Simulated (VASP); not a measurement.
# In5Sb (R32) in VASP: single point with PBE

Aim: the single point of In5Sb with PBE.

All numbers are computed with VASP 6.6.1; they aren't measurements. Logs are shortened: lines on timing, memory, paths and dates and some standing lists are left out, and cuts for length are marked.

### Step 1. The cell of the first run

It takes space group R32 (No. 155, trigonal). The conventional cell has a = 6.179 Å, b = 6.179 Å, c = 15.450 Å, α = 90.00°, β = 90.00°, γ = 120.00°. Within 4.2 Å of In (site symmetry 2) lie 2 Sb at 3.23 Å and 10 In at 3.33 to 4.01 Å. In (site symmetry 3) has 12 In at 3.33 to 4.54 Å and 3 Sb at 3.57 Å within 4.6 Å. Within 4.2 Å of Sb (site symmetry 32) lie 12 In at 3.23 to 3.57 Å.

The cell was generated, and may not be a known phase.

### Step 2. Single point, PBE

File INCAR:

```
SYSTEM = In5Sb
PREC = Accurate
ENCUT = 500
EDIFF = 1E-6
ISMEAR = 0
SIGMA = 0.1
LREAL = .FALSE.
LASPH = .TRUE.
NELM = 120
ALGO = Normal
ISIF = 2
LWAVE = .FALSE.
LCHARG = .FALSE.
GGA = PE
NBANDS = 44
GGA_COMPAT = .FALSE.
```

File KPOINTS:

```
Automatic mesh
0
G
  3 3 3
  0 0 0
```

File POSCAR:

```
In5Sb
1.0
    3.0895392353      1.7837463092      5.1501298009
   -3.0895392353      1.7837463092      5.1501298009
    0.0000000000     -3.5674926183      5.1501298009
In Sb
5 1
Direct
    0.1249333690      0.8750666310      0.5000000000
    0.5000000000      0.1249333690      0.8750666310
    0.8750666310      0.5000000000      0.1249333690
    0.6551215741      0.6551215741      0.6551215741
    0.3448784259      0.3448784259      0.3448784259
    0.0000000000      0.0000000000      0.0000000000
```

Potentials or basis: VASP PAW PBE potentials, release 64 (In_d, Sb).

Started as:

```console
cat potpaw_PBE.64/In_d/POTCAR potpaw_PBE.64/Sb/POTCAR > POTCAR
mpirun -np 1 vasp_std > vasp.out
```

OUTCAR:

```text
SYSTEM = In5Sb
   PREC = Accurate
   ENCUT = 500
   EDIFF = 1E-6
   ISMEAR = 0
   LREAL = .FALSE.
   LASPH = .TRUE.
   NELM = 120
   ISIF = 2
   GGA = PE

 ion  position               nearest neighbor table
   1  0.125  0.875  0.500-   6 3.23   6 3.23   4 3.33   5 3.33   3 3.37   2 3.37   3 3.37   2 3.37
                             5 3.37   4 3.37   3 4.01   2 4.01
   2  0.500  0.125  0.875-   6 3.23   6 3.23   5 3.33   4 3.33   1 3.37   1 3.37   3 3.37   3 3.37
                             5 3.37   4 3.37   3 4.01   1 4.01
   3  0.875  0.500  0.125-   6 3.23   6 3.23   4 3.33   5 3.33   1 3.37   1 3.37   2 3.37   2 3.37
                             4 3.37   5 3.37   2 4.01   1 4.01
   4  0.655  0.655  0.655-   3 3.33   1 3.33   2 3.33   3 3.37   2 3.37   1 3.37   6 3.57   6 3.57
                             6 3.57   5 3.59   5 3.59   5 3.59
   5  0.345  0.345  0.345-   2 3.33   1 3.33   3 3.33   2 3.37   3 3.37   1 3.37   6 3.57   6 3.57
                             6 3.57   4 3.59   4 3.59   4 3.59
   6  0.000  0.000  0.000-   1 3.23   1 3.23   3 3.23   2 3.23   3 3.23   2 3.23   4 3.57   5 3.57
                             4 3.57   5 3.57   4 3.57   5 3.57

  LATTYP: Found a trigonal (rhomboedric) cell.
 ALAT       =     6.2650491258
 COS(alpha) =     0.5136281133

  Lattice vectors:

 A1 = (   3.0895392353,   1.7837463092,   5.1501298009)
 A2 = (  -3.0895392353,   1.7837463092,   5.1501298009)
 A3 = (   0.0000000000,  -3.5674926183,   5.1501298009)

Analysis of symmetry for initial positions (statically):
=====================================================================
 Subroutine PRICEL returns:
 Original cell was already a primitive cell.

 Routine SETGRP: Setting up the symmetry group for a
 trigonal (rhombohedral) supercell.

 Subroutine GETGRP returns: Found  6 space group operations
 (whereof  6 operations were pure point group operations)
 out of a pool of 12 trial point group operations.

The static configuration has the point symmetry D_3 .

Analysis of symmetry for dynamics (positions and initial velocities):
=====================================================================
 Subroutine PRICEL returns:
 Original cell was already a primitive cell.

 Routine SETGRP: Setting up the symmetry group for a
 trigonal (rhombohedral) supercell.

 Subroutine GETGRP returns: Found  6 space group operations
 (whereof  6 operations were pure point group operations)
 out of a pool of 12 trial point group operations.

The dynamic configuration has the point symmetry D_3 .

 Subroutine INISYM returns: Found  6 space group operations
 (whereof  6 operations are pure point group operations),
 and found     1 'primitive' translations

----------------------------------------------------------------------------------------

                                     Primitive cell

  volume of cell :     170.2928

  direct lattice vectors                    reciprocal lattice vectors
     3.089539235  1.783746309  5.150129801     0.161836430  0.093436306  0.064723288
    -3.089539235  1.783746309  5.150129801    -0.161836430  0.093436306  0.064723288
     0.000000000 -3.567492618  5.150129801     0.000000000 -0.186872613  0.064723288

  length of vectors
     6.265049126  6.265049126  6.265049126     0.197763691  0.197763691  0.197763691

  position of ions in fractional coordinates (direct lattice)
     0.124933369  0.875066631  0.500000000
     0.500000000  0.124933369  0.875066631
     0.875066631  0.500000000  0.124933369
     0.655121574  0.655121574  0.655121574
     0.344878426  0.344878426  0.344878426
     0.000000000  0.000000000  0.000000000

  ion indices of the primitive-cell ions
   primitive index   ion index
                 1           1
                 2           2
                 3           3
                 4           4
                 5           5
                 6           6

----------------------------------------------------------------------------------------

 KPOINTS: Automatic mesh

Automatic generation of k-mesh.
 Grid dimensions read from file:
 generate k-points for:    3    3    3

 Generating k-lattice:

  Cartesian coordinates                     Fractional coordinates (reciprocal lattice)
     0.053945477  0.031145435  0.021574429     0.333333333  0.000000000  0.000000000
    -0.053945477  0.031145435  0.021574429     0.000000000  0.333333333  0.000000000
     0.000000000 -0.062290871  0.021574429     0.000000000  0.000000000  0.333333333

  Length of vectors
     0.065921230  0.065921230  0.065921230

  Shift w.r.t. Gamma in fractional coordinates (k-lattice)
     0.000000000  0.000000000  0.000000000

 Subroutine IBZKPT returns following result:
 ===========================================

 Found      6 irreducible k-points:

 Following reciprocal coordinates:
            Coordinates               Weight
  0.000000  0.000000  0.000000      1.000000
  0.333333 -0.000000  0.000000      6.000000
  0.333333  0.333333  0.000000      6.000000
 -0.333333  0.333333  0.000000      6.000000
  0.333333  0.333333  0.333333      2.000000
 -0.333333  0.333333  0.333333      6.000000
   k-points           NKPTS =      6   k-points in BZ     NKDIM =      6   number of bands    NBANDS=     44
   number of dos      NEDOS =    301   number of ions     NIONS =      6
   total plane-waves  NPLWV = 110592
   dimension x,y,z NGX =    48 NGY =   48 NGZ =   48
   dimension x,y,z NGXF=    96 NGYF=   96 NGZF=   96
   ions per type =               5   1
   NGX,Y,Z   is equivalent  to a cutoff of  12.74, 12.74, 12.74 a.u.
   NGXF,Y,Z  is equivalent  to a cutoff of  25.47, 25.47, 25.47 a.u.
 SYSTEM =  In5Sb
   PREC   = accura    normal or accurate (medium, high low for compatibility)
   ISTART =      0    job   : 0-new  1-cont  2-samecut
   ICHARG =      2    charge: 1-file 2-atom 10-const
   ISPIN  =      1    spin polarized calculation?
   LNONCOLLINEAR =      F non collinear calculations
   LSORBIT =      F    spin-orbit coupling
   LASPH  =      T    aspherical Exc in radial PAW
   ENCUT  =  500.0 eV  36.75 Ry    6.06 a.u.  11.42 11.42 11.42*2*pi/ulx,y,z
   NELM   =    120;   NELMIN=  2; NELMDL= -5     # of ELM steps
   EDIFF  = 0.1E-05   stopping-criterion for ELM
   LREAL  =      F    real-space projection
   EDIFFG = 0.1E-04   stopping-criterion for IOM
   NSW    =      0    number of steps for IOM
   IBRION =     -1    ionic relax: 0-MD 1-quasi-New 2-CG
   NFREE  =      0    steps in history (QN), initial steepest desc. (CG)
   ISIF   =      2    stress and relaxation
   ISYM   =      2    0-nonsym 1-usesym 2-fastsym
   POTIM  = 0.5000    time-step for ionic-motion
   TEBEG  =    0.0;   TEEND  =   0.0 temperature during run
   PSTRESS=    0.0 pullay stress
   NELECT =      70.0000    total number of electrons
   NUPDOWN=      -1.0000    fix difference up-down
   EMIN   =  10.00;   EMAX   =-10.00  energy-range for DOS
   EFERMI =   0.00;   METHOD = LEGACY
   ISMEAR =     0;   SIGMA  =   0.10  broadening in eV -4-tet -1-fermi 0-gaus
   EFERMI_NEDOS =   21; number of points for ismear=-14 and -15
   IALGO  =     38    algorithm
   IMIX   =      4    mixing-type and parameters
     AMIX     =   0.40;   BMIX     =  1.00
     AMIX_MAG =   1.60;   BMIX_MAG =  1.00
  volume/ion in A,a.u.               =      28.38       191.53
  Fermi-wavevector in a.u.,A,eV,Ry     =   1.217238  2.300246 20.159316  1.481668
  Thomas-Fermi vector in A             =   2.352565
   LORBIT       =      0    0 simple, 1 ext, 2 COOP (PROOUT), +10 PAW based schemes
   GGA     = PE    functional components
   LHFCALC =     F    Hartree Fock is set to
   AEXX    =    0.0000 exact exchange contribution
   IVDW    =     0    specifies the selected vdW correction
   LEPSILON=     F    determine dielectric tensor
   LRPA    =     F    only Hartree local field effects (RPA)
 non-spin polarized calculation
 Gauss-broadening in eV      SIGMA  =   0.10
  energy-cutoff  :      500.00
  volume of cell :      170.29
 maximum number of plane-waves:      4339
 NGX is ok and might be reduce to    48
   NGX = 23   NGY = 23   NGZ = 23

 number of electron      70.0000009 magnetization

 Free energy of the ion-electron system (eV)
  ---------------------------------------------------
  ext. energy  EPLUGINS =         0.00000000
  ---------------------------------------------------
  free energy    TOTEN  =       -16.96913498 eV

  energy without entropy =      -16.95363603  energy(sigma->0) =      -16.96138550

 E-fermi :   6.6655     XC(G=0):  -9.8733

 val. band max:        6.6575174536   @ k =   0.3333  -0.0000   0.0000
 cond. band min:       6.9006528967   @ k =   0.3333   0.3333   0.3333
 fundamental gap:      0.2431354430
 Fermi energy:         6.6655328230

 k-point     1 :       0.0000    0.0000    0.0000
  band No.  band energies     occupation
      1      -7.8743      2.00000
      2      -7.8051      2.00000
      3      -7.8045      2.00000
      4      -7.8045      2.00000
      5      -7.7910      2.00000
      6      -7.7910      2.00000
[... 36 lines left out ...]
     43      12.2324      0.00000
     44      13.3826      0.00000

 k-point     2 :       0.3333   -0.0000    0.0000
  band No.  band energies     occupation
      1      -7.8664      2.00000
      2      -7.8522      2.00000
      3      -7.8418      2.00000
      4      -7.8224      2.00000
      5      -7.8107      2.00000
      6      -7.7989      2.00000
[... 36 lines left out ...]
     43      10.6572      0.00000
     44      12.6725      0.00000

 k-point     3 :       0.3333    0.3333    0.0000
  band No.  band energies     occupation
      1      -7.8883      2.00000
      2      -7.8704      2.00000
      3      -7.8560      2.00000
      4      -7.8151      2.00000
      5      -7.8149      2.00000
      6      -7.7891      2.00000
[... 36 lines left out ...]
     43      10.2268      0.00000
     44      12.2253      0.00000

 k-point     4 :      -0.3333    0.3333    0.0000
  band No.  band energies     occupation
      1      -7.8980      2.00000
      2      -7.8926      2.00000
      3      -7.8435      2.00000
      4      -7.8393      2.00000
      5      -7.8233      2.00000
      6      -7.7902      2.00000
[... 36 lines left out ...]
     43      10.8462      0.00000
     44      11.8152      0.00000

 k-point     5 :       0.3333    0.3333    0.3333
  band No.  band energies     occupation
      1      -7.8898      2.00000
      2      -7.8415      2.00000
      3      -7.8349      2.00000
      4      -7.8192      2.00000
      5      -7.8112      2.00000
      6      -7.8037      2.00000
[... 36 lines left out ...]
     43      11.9358      0.00000
     44      12.5876      0.00000

 k-point     6 :      -0.3333    0.3333    0.3333
  band No.  band energies     occupation
      1      -7.8908      2.00000
      2      -7.8648      2.00000
      3      -7.8540      2.00000
      4      -7.8441      2.00000
      5      -7.8184      2.00000
      6      -7.7993      2.00000
[... 36 lines left out ...]
     43      11.0481      0.00000
     44      11.2285      0.00000

------------------------ aborting loop because EDIFF is reached ----------------------------------------

  FORCE on cell =-STRESS in cart. coord.  units (eV):
  Direction    XX          YY          ZZ          XY          YZ          ZX
  --------------------------------------------------------------------------------------
  -------------------------------------------------------------------------------------
  Total       -0.5840849     -0.5840849     -0.0081980      0.0000000     -0.0000000      0.0000000
  in kB       -5.4952863     -5.4952863     -0.0771296      0.0000000     -0.0000000      0.0000000
  external PRESSURE =      -3.6892341 kB  Pullay stress =       0.0000000 kB

 VOLUME and BASIS-vectors are now :
 -----------------------------------------------------------------------------
  energy-cutoff  :      500.00
  volume of cell :      170.29
      direct lattice vectors                 reciprocal lattice vectors
     3.089539235  1.783746309  5.150129801     0.161836430  0.093436306  0.064723288
    -3.089539235  1.783746309  5.150129801    -0.161836430  0.093436306  0.064723288
     0.000000000 -3.567492618  5.150129801     0.000000000 -0.186872613  0.064723288

 POSITION                                       TOTAL-FORCE (eV/Angst)
 -----------------------------------------------------------------------------------
     -2.31757      0.00000      7.72519         0.073204     -0.000000     -0.000000
      1.15878     -2.00707      7.72519        -0.036602      0.063396      0.000000
      1.15878      2.00707      7.72519        -0.036602     -0.063396      0.000000
      0.00000      0.00000     10.12188        -0.000000      0.000000      0.078583
      0.00000      0.00000      5.32851        -0.000000     -0.000000     -0.078583
      0.00000      0.00000      0.00000        -0.000000     -0.000000      0.000000
 -----------------------------------------------------------------------------------
    total drift:                               -0.000000     -0.000000      0.000000

  FREE ENERGIE OF THE ION-ELECTRON SYSTEM (eV)
  ---------------------------------------------------
  free  energy   TOTEN  =       -16.9691349798 eV

  energy  without entropy=      -16.9536360269  energy(sigma->0) =      -16.96138550
```

Run time: 87 s. Hardware: 1 thread of Intel Xeon 8481C, shared host; peak memory 0.32 GiB.

What came out:

* Free energy: -16.9691 eV
* Pressure: -0.4 GPa
* Largest force: 0.079 eV/Å
* Band gap on the k mesh: zero (bands 35 and 36 overlap by 1.03 eV)

Forces in eV/Å, atoms in the order of the input:
```
In   0.073  0.000  0.000
In  -0.037  0.063  0.000
In  -0.037 -0.063  0.000
In   0.000  0.000  0.079
In   0.000  0.000 -0.079
Sb   0.000  0.000  0.000
```

Caveat: the k points lie up to 0.41 Å⁻¹ apart, too coarse for converged energies and pressures of a metal; spin-orbit coupling is left out, which moves the levels of the heavy elements.

The gap in the log of VASP goes by the Fermi energy; the results here count the filled bands.